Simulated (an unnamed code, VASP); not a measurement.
# Mg3Cl: VASP beside the unnamed code

```
CELL_PARAMETERS angstrom
-2.13568 2.13568 5.25421
2.13568 -2.13568 5.25421
2.13568 2.13568 -5.25421
ATOMIC_POSITIONS crystal
Mg 0.50000 0.50000 0.00000
Mg 0.25000 0.75000 0.50000
Mg 0.75000 0.25000 0.50000
Cl 0.00000 0.00000 0.00000
```

Alike in both runs: functional PBE; k mesh 16 × 16 × 16; occupations gaussian, width 0.1 eV; no spin polarisation.

The unnamed code relaxed the structure, and its values are those at the end. VASP's run is a single point on that final structure, the one shown.

```csv
,VASP,unnamed code
version,VASP 6.6.1,unnamed code
potentials or method,"VASP PAW PBE potentials, release 64 (Mg, Cl)","scalar-relativistic, plane waves, PAW"
plane-wave cutoff (eV),520,420
valence electrons in the cell,13,37
```

```tsv
	VASP	unnamed code	unnamed code less VASP
gap on the k mesh at the Fermi level (eV)	none	none	-
pressure (GPa)	-0.1	0.0	+0.10
```

A gap of «none» marks a metal or a gap that the smearing closes. VASP's potentials hold 13 valence electrons a cell and the unnamed code's 37, so a difference there can come from the potentials and not from the codes.

How long it took:

|  | VASP | unnamed code |
| --- | --- | --- |
| wall time | not given | 165 s |
| run on | 1 core | 1 thread |
| processor | Intel Xeon 6975P-C (Granite Rapids) | Arm Neoverse V1 |
| launch command | `mpirun -np 1 vasp_std > vasp.out` | `dft run input.yaml --threads 1 --pin off --max-ram 2560MiB --backend cpu --events-out ev --progress --plain --runs-dir out` |

Each time is that of a single run on a host shared with other jobs, which can slow it. The unnamed code's time covers its whole relaxation, of 4 steps. The unnamed code was a development build. These times show the scale of the cost.
